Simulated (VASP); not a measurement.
# NbN (Fm-3m) in VASP: further runs

NbN is run at these levels: PBE; tasks: single point.

All numbers are computed with VASP 6.6.1; they aren't measurements. Logs are shortened: lines on timing, memory, paths and dates and some standing lists are left out, and cuts for length are marked.

### Step 1. The cell of the first run

The structure is cubic, space group Fm-3m (No. 225). The conventional cell has a = 4.389 Å, b = 4.389 Å, c = 4.389 Å, α = 90.00°, β = 90.00°, γ = 90.00°. Nb (site symmetry m-3m) has 6 N at 2.19 Å within 2.9 Å. Within 2.9 Å of N (site symmetry m-3m) lie 6 Nb at 2.19 Å.

### Step 2. Single point, PBE, collinear spin

Input file INCAR:

```
SYSTEM = NbN
ALGO = Normal ; EDIFF = 1E-6
ENCUT = 600 ; GGA = PE
GGA_COMPAT = .FALSE. ; ISIF = 2
ISMEAR = 0 ; ISPIN = 2
LASPH = .TRUE. ; LCHARG = .FALSE.
LMAXMIX = 4 ; LORBIT = 11
LREAL = .FALSE. ; LWAVE = .FALSE.
MAGMOM = 2 0 ; NBANDS = 20
NELM = 200 ; PREC = Accurate
SIGMA = 0.05
```

Input file KPOINTS:

```
k-points
0
G
  14 14 14
  0 0 0
```

Input file POSCAR:

```
NbN
1.0
    0.0000000000      2.1945007279      2.1945007279
    2.1945007279      0.0000000000      2.1945007279
    2.1945007279      2.1945007279      0.0000000000
Nb N
1 1
Direct
    0.5000000000      0.5000000000      0.5000000000
    0.0000000000      0.0000000000      0.0000000000
```

Potentials or basis: VASP PAW PBE potentials, release 64 (Nb_sv, N).

On the command line:

```console
$ cat potpaw_PBE.64/Nb_sv/POTCAR potpaw_PBE.64/N/POTCAR > POTCAR
$ mpirun -np 1 vasp_std > vasp.out
```

OUTCAR:

```text
SYSTEM = NbN
   EDIFF = 1E-6
   ENCUT = 600
   GGA = PE
   ISIF = 2
   ISMEAR = 0
   ISPIN = 2
   LASPH = .TRUE.
   LORBIT = 11
   LREAL = .FALSE.
   NELM = 200
   PREC = Accurate

 ion  position               nearest neighbor table
   1  0.500  0.500  0.500-   2 2.19   2 2.19   2 2.19   2 2.19   2 2.19   2 2.19
   2  0.000  0.000  0.000-   1 2.19   1 2.19   1 2.19   1 2.19   1 2.19   1 2.19

  LATTYP: Found a face centered cubic cell.
 ALAT       =     4.3890014558

  Lattice vectors:

 A1 = (   0.0000000000,   2.1945007279,   2.1945007279)
 A2 = (   2.1945007279,   0.0000000000,   2.1945007279)
 A3 = (   2.1945007279,   2.1945007279,   0.0000000000)

Analysis of symmetry for initial positions (statically):
=====================================================================
 Subroutine PRICEL returns:
 Original cell was already a primitive cell.

 Routine SETGRP: Setting up the symmetry group for a
 face centered cubic supercell.

 Subroutine GETGRP returns: Found 48 space group operations
 (whereof 48 operations were pure point group operations)
 out of a pool of 48 trial point group operations.

The static configuration has the point symmetry O_h .

Analysis of symmetry for dynamics (positions and initial velocities):
=====================================================================
 Subroutine PRICEL returns:
 Original cell was already a primitive cell.

 Routine SETGRP: Setting up the symmetry group for a
 face centered cubic supercell.

 Subroutine GETGRP returns: Found 48 space group operations
 (whereof 48 operations were pure point group operations)
 out of a pool of 48 trial point group operations.

The dynamic configuration has the point symmetry O_h .

Analysis of structural, dynamic, and magnetic symmetry:
=====================================================================
 Subroutine PRICEL returns:
 Original cell was already a primitive cell.

 Routine SETGRP: Setting up the symmetry group for a
 face centered cubic supercell.

 Subroutine GETGRP returns: Found 48 space group operations
 (whereof 48 operations were pure point group operations)
 out of a pool of 48 trial point group operations.

The overall configuration has the point symmetry O_h .

 Subroutine INISYM returns: Found 48 space group operations
 (whereof 48 operations are pure point group operations),
 and found     1 'primitive' translations

----------------------------------------------------------------------------------------

                                     Primitive cell

  volume of cell :      21.1367

  direct lattice vectors                    reciprocal lattice vectors
     0.000000000  2.194500728  2.194500728    -0.227842258  0.227842258  0.227842258
     2.194500728  0.000000000  2.194500728     0.227842258 -0.227842258  0.227842258
     2.194500728  2.194500728  0.000000000     0.227842258  0.227842258 -0.227842258

  length of vectors
     3.103492692  3.103492692  3.103492692     0.394634366  0.394634366  0.394634366

  position of ions in fractional coordinates (direct lattice)
     0.500000000  0.500000000  0.500000000
     0.000000000  0.000000000  0.000000000

  ion indices of the primitive-cell ions
   primitive index   ion index
                 1           1
                 2           2

----------------------------------------------------------------------------------------

 KPOINTS: k-points

Automatic generation of k-mesh.
 Grid dimensions read from file:
 generate k-points for:   14   14   14

 Generating k-lattice:

  Cartesian coordinates                     Fractional coordinates (reciprocal lattice)
    -0.016274447  0.016274447  0.016274447     0.071428571  0.000000000  0.000000000
     0.016274447 -0.016274447  0.016274447     0.000000000  0.071428571  0.000000000
     0.016274447  0.016274447 -0.016274447     0.000000000  0.000000000  0.071428571

  Length of vectors
     0.028188169  0.028188169  0.028188169

  Shift w.r.t. Gamma in fractional coordinates (k-lattice)
     0.000000000  0.000000000  0.000000000

 Subroutine IBZKPT returns following result:
 ===========================================

 Found    104 irreducible k-points:

 Following reciprocal coordinates:
            Coordinates               Weight
  0.000000  0.000000  0.000000      1.000000
  0.071429  0.000000  0.000000      8.000000
  0.142857  0.000000  0.000000      8.000000
  0.214286  0.000000  0.000000      8.000000
  0.285714  0.000000  0.000000      8.000000
  0.357143  0.000000  0.000000      8.000000
[... 16 lines left out ...]
  0.214286  0.142857  0.000000     24.000000
  0.285714  0.142857  0.000000     24.000000
 [... further k-points ...]
   k-points           NKPTS =    104   k-points in BZ     NKDIM =    104   number of bands    NBANDS=     20
   number of dos      NEDOS =    301   number of ions     NIONS =      2
   total plane-waves  NPLWV =  21952
   dimension x,y,z NGX =    28 NGY =   28 NGZ =   28
   dimension x,y,z NGXF=    56 NGYF=   56 NGZF=   56
   ions per type =               1   1
   NGX,Y,Z   is equivalent  to a cutoff of  15.00, 15.00, 15.00 a.u.
   NGXF,Y,Z  is equivalent  to a cutoff of  30.00, 30.00, 30.00 a.u.
 SYSTEM =  NbN
   PREC   = accura    normal or accurate (medium, high low for compatibility)
   ISTART =      0    job   : 0-new  1-cont  2-samecut
   ICHARG =      2    charge: 1-file 2-atom 10-const
   ISPIN  =      2    spin polarized calculation?
   LNONCOLLINEAR =      F non collinear calculations
   LSORBIT =      F    spin-orbit coupling
   LASPH  =      T    aspherical Exc in radial PAW
   ENCUT  =  600.0 eV  44.10 Ry    6.64 a.u.   6.20  6.20  6.20*2*pi/ulx,y,z
   NELM   =    200;   NELMIN=  2; NELMDL= -5     # of ELM steps
   EDIFF  = 0.1E-05   stopping-criterion for ELM
   LREAL  =      F    real-space projection
   EDIFFG = 0.1E-04   stopping-criterion for IOM
   NSW    =      0    number of steps for IOM
   IBRION =     -1    ionic relax: 0-MD 1-quasi-New 2-CG
   NFREE  =      0    steps in history (QN), initial steepest desc. (CG)
   ISIF   =      2    stress and relaxation
   ISYM   =      2    0-nonsym 1-usesym 2-fastsym
   POTIM  = 0.5000    time-step for ionic-motion
   TEBEG  =    0.0;   TEEND  =   0.0 temperature during run
   PSTRESS=    0.0 pullay stress
   NELECT =      18.0000    total number of electrons
   NUPDOWN=      -1.0000    fix difference up-down
   EMIN   =  10.00;   EMAX   =-10.00  energy-range for DOS
   EFERMI =   0.00;   METHOD = LEGACY
   ISMEAR =     0;   SIGMA  =   0.05  broadening in eV -4-tet -1-fermi 0-gaus
   EFERMI_NEDOS =   21; number of points for ismear=-14 and -15
   IALGO  =     38    algorithm
   IMIX   =      4    mixing-type and parameters
     AMIX     =   0.40;   BMIX     =  1.00
     AMIX_MAG =   1.60;   BMIX_MAG =  1.00
  volume/ion in A,a.u.               =      10.57        71.32
  Fermi-wavevector in a.u.,A,eV,Ry     =   1.551744  2.932370 32.761576  2.407908
  Thomas-Fermi vector in A             =   2.656219
   LORBIT       =     11    0 simple, 1 ext, 2 COOP (PROOUT), +10 PAW based schemes
   GGA     = PE    functional components
   LHFCALC =     F    Hartree Fock is set to
   AEXX    =    0.0000 exact exchange contribution
   IVDW    =     0    specifies the selected vdW correction
   LEPSILON=     F    determine dielectric tensor
   LRPA    =     F    only Hartree local field effects (RPA)
 spin polarized calculation
 Gauss-broadening in eV      SIGMA  =   0.05
  energy-cutoff  :      600.00
  volume of cell :       21.14
 maximum number of plane-waves:       725
 NGX is ok and might be reduce to    28

 number of electron      17.9999999 magnetization      -0.0056439

 number of electron      17.9999999 magnetization       0.0002413

 Free energy of the ion-electron system (eV)
  ---------------------------------------------------
  ext. energy  EPLUGINS =         0.00000000
  ---------------------------------------------------
  free energy    TOTEN  =       -20.52628793 eV

  energy without entropy =      -20.52457093  energy(sigma->0) =      -20.52542943

 E-fermi :  14.0037     XC(G=0): -13.3969

 val. band max:       13.9911244837   @ k =  -0.2857   0.4286   0.2143
 cond. band min:      14.0043657357   @ k =  -0.2857   0.3571   0.1429
 fundamental gap:      0.0132412521
 Fermi energy:        14.0037385461

 spin component 1

 k-point     1 :       0.0000    0.0000    0.0000
  band No.  band energies     occupation
      1     -42.3634      1.00000
      2     -18.0123      1.00000
      3     -18.0123      1.00000
      4     -18.0123      1.00000
      5      -3.5986      1.00000
      6      10.6988      1.00000
[... 12 lines left out ...]
     19      40.3269      0.00000
     20      40.3269      0.00000
[... 507 lines left out ...]
 k-point    24 :       0.2857    0.1429    0.0000
  band No.  band energies     occupation
      1     -42.2821      1.00000
      2     -18.5462      1.00000
      3     -18.1353      1.00000
      4     -18.1178      1.00000
      5      -2.4406      1.00000
      6       6.7859      1.00000
[... 12 lines left out ...]
     19      36.3470      0.00000
     20      39.7109      0.00000

 [... further k-points ...]

 spin component 2

 k-point     1 :       0.0000    0.0000    0.0000
  band No.  band energies     occupation
      1     -42.3635      1.00000
      2     -18.0123      1.00000
      3     -18.0123      1.00000
      4     -18.0123      1.00000
      5      -3.5985      1.00000
      6      10.6990      1.00000
[... 12 lines left out ...]
     19      40.3269      0.00000
     20      40.3269      0.00000
[... 507 lines left out ...]
 k-point    24 :       0.2857    0.1429    0.0000
  band No.  band energies     occupation
      1     -42.2823      1.00000
      2     -18.5462      1.00000
      3     -18.1353      1.00000
      4     -18.1178      1.00000
      5      -2.4405      1.00000
      6       6.7860      1.00000
[... 12 lines left out ...]
     19      36.3471      0.00000
     20      39.7114      0.00000

 [... further k-points ...]

------------------------ aborting loop because EDIFF is reached ----------------------------------------

  FORCE on cell =-STRESS in cart. coord.  units (eV):
  Direction    XX          YY          ZZ          XY          YZ          ZX
  --------------------------------------------------------------------------------------
  -------------------------------------------------------------------------------------
  Total        0.8432803      0.8432803      0.8432803     -0.0000000      0.0000000     -0.0000000
  in kB       63.9212607     63.9212607     63.9212607     -0.0000000      0.0000000     -0.0000000
  external PRESSURE =      63.9212607 kB  Pullay stress =       0.0000000 kB

 VOLUME and BASIS-vectors are now :
 -----------------------------------------------------------------------------
  energy-cutoff  :      600.00
  volume of cell :       21.14
      direct lattice vectors                 reciprocal lattice vectors
     0.000000000  2.194500728  2.194500728    -0.227842258  0.227842258  0.227842258
     2.194500728  0.000000000  2.194500728     0.227842258 -0.227842258  0.227842258
     2.194500728  2.194500728  0.000000000     0.227842258  0.227842258 -0.227842258

 POSITION                                       TOTAL-FORCE (eV/Angst)
 -----------------------------------------------------------------------------------
      2.19450      2.19450      2.19450         0.000000      0.000000      0.000000
      0.00000      0.00000      0.00000        -0.000000     -0.000000     -0.000000
 -----------------------------------------------------------------------------------
    total drift:                                0.000000      0.000000      0.000000

  FREE ENERGIE OF THE ION-ELECTRON SYSTEM (eV)
  ---------------------------------------------------
  free  energy   TOTEN  =       -20.5262879323 eV

  energy  without entropy=      -20.5245709341  energy(sigma->0) =      -20.52542943

 total charge

# of ion       s       p       d       tot
------------------------------------------
    1        2.151   6.058   2.445  10.654
    2        1.238   2.510   0.000   3.747
--------------------------------------------------
tot          3.389   8.568   2.445  14.402

 magnetization (x)

# of ion       s       p       d       tot
------------------------------------------
    1       -0.000  -0.000   0.000   0.000
    2        0.000   0.000   0.000   0.000
--------------------------------------------------
tot         -0.000   0.000   0.000   0.000
```

Run time: 1.9 min. Hardware: 1 thread of Intel Xeon 8259CL, shared host; peak memory 0.23 GiB.

What came out:

```
Free energy                                           : -20.5263 eV
Pressure                                              : 6.4 GPa
Band gap on the k mesh                                : zero (filled and empty bands overlap)
Net moment                                            : 0.00 μB per cell
Valence electrons inside the program's atomic spheres : Nb 10.65; N 3.75
```

Caveat: the cell stands under pressure.

### Step 3. Single point, PBE, collinear spin

Input file INCAR:

```
PREC     = Accurate       # precision mode
ENCUT    = 600            # plane-wave cutoff, eV
EDIFF    = 1E-6           # SCF threshold, eV
ISMEAR   = 0              # smearing method
SIGMA    = 0.05           # smearing width, eV
LREAL    = F              # projectors in reciprocal space
LASPH    = T              # aspherical terms in the spheres
NELM     = 200            # most SCF steps
ALGO     = Normal         # electronic algorithm
ISIF     = 2              # what is computed and relaxed
LWAVE    = F              # write WAVECAR
LCHARG   = T              # write CHGCAR
ISPIN    = 2              # spin polarisation
MAGMOM   = 0.05 0         # initial moments
LORBIT   = 11             # projections on sites
LMAXMIX  = 4              # l up to which the mixer works
GGA      = PE             # functional
LELF     = T              # ELF
LVHAR    = T            
NBANDS   = 20             # bands
GGA_COMPAT= F
```

Input file KPOINTS:

```
regular mesh
0
Gamma
  14 14 14
```

POSCAR is that of step 2.

Potentials or basis: VASP PAW PBE potentials, release 64 (Nb_sv, N).

On the command line:

```console
$ cat potpaw_PBE.64/Nb_sv/POTCAR potpaw_PBE.64/N/POTCAR > POTCAR
$ mpirun -np 1 vasp_std > vasp.out
```

Wall time 2 min (1 thread of Intel Xeon 8259CL, shared host); peak memory 0.23 GiB.

It converged, with:

- Free energy: -20.5263 eV
- Pressure: 6.4 GPa
- Band gap on the k mesh: zero (filled and empty bands overlap)
- Net moment: 0.00 μB per cell
- Valence electrons inside the program's atomic spheres: Nb 10.65; N 3.75

Levels at points of the mesh, in eV from the Fermi level:
Spin up:
```
           k point  band 5  band 6  band 7  band 8  band 9  band 10  band 11  band 12  band 13  band 14
(0.00, 0.00, 0.00)  -17.60   -3.30   -3.30   -3.30   -1.97    -1.97    -1.97    -0.10    -0.10     3.29
(0.50, 0.00, 0.00)  -15.04   -9.12   -7.04   -7.04    1.53     1.53     2.04     4.58     6.87     6.87
(0.50, 0.50, 0.00)  -16.90   -5.70   -5.03   -3.97   -3.97     1.65     2.86     2.86     4.12     9.53
```
Spin down:
| k point | band 7 | band 8 | band 9 | band 10 | band 11 | band 12 |
| --- | --- | --- | --- | --- | --- | --- |
| (0.00, 0.00, 0.00) | -3.30 | -3.30 | -1.97 | -1.97 | -1.97 | -0.10 |
| (0.50, 0.00, 0.00) | -7.04 | -7.04 | 1.53 | 1.53 | 2.04 | 4.58 |
| (0.50, 0.50, 0.00) | -5.03 | -3.97 | -3.97 | 1.65 | 2.86 | 2.86 |

Caveat: the cell stands under pressure.

### Step 4. Single point, PBE, collinear spin

Input file INCAR:

```
SYSTEM = NbN
ALGO = Normal
EDIFF = 1E-6
ENCUT = 600
GGA = PE
GGA_COMPAT = .FALSE.
ISIF = 2
ISMEAR = 0
ISPIN = 2
LASPH = .TRUE.
LCHARG = .FALSE.
LMAXMIX = 4
LORBIT = 11
LREAL = .FALSE.
LWAVE = .FALSE.
MAGMOM = 0.05 0
NBANDS = 20
NELM = 200
PREC = Accurate
SIGMA = 0.05
```

Input file KPOINTS:

```
k-points
0
G
  14 14 14
  0 0 0
```

POSCAR is that of step 3.

On the command line:

```console
$ cat potpaw_PBE.64/Nb_sv/POTCAR potpaw_PBE.64/N/POTCAR > POTCAR
$ mpirun -np 1 vasp_std > vasp.out
```

Run time: 2 min. Hardware: 1 thread of Intel Xeon 8259CL, shared host; peak memory 0.23 GiB.

The run converged. Its results:

| Item | Value |
| --- | --- |
| Free energy | -20.5263 eV |
| Pressure | 6.4 GPa |
| Band gap on the k mesh | zero (filled and empty bands overlap) |
| Net moment | 0.00 μB per cell |
| Valence electrons inside the program's atomic spheres | Nb 10.65; N 3.75 |

Levels at points of the mesh, in eV from the Fermi level:
Spin up:
| k point | band 7 | band 8 | band 9 | band 10 | band 11 | band 12 |
| --- | --- | --- | --- | --- | --- | --- |
| (0.00, 0.00, 0.00) | -3.30 | -3.30 | -1.97 | -1.97 | -1.97 | -0.10 |
| (0.50, 0.00, 0.00) | -7.04 | -7.04 | 1.53 | 1.53 | 2.04 | 4.58 |
| (0.50, 0.50, 0.00) | -5.03 | -3.97 | -3.97 | 1.65 | 2.86 | 2.86 |
Spin down:
| k point | band 7 | band 8 | band 9 | band 10 | band 11 | band 12 |
| --- | --- | --- | --- | --- | --- | --- |
| (0.00, 0.00, 0.00) | -3.30 | -3.30 | -1.97 | -1.97 | -1.97 | -0.10 |
| (0.50, 0.00, 0.00) | -7.04 | -7.04 | 1.53 | 1.53 | 2.04 | 4.58 |
| (0.50, 0.50, 0.00) | -5.03 | -3.97 | -3.97 | 1.65 | 2.86 | 2.86 |

Caveat: the cell stands under pressure.
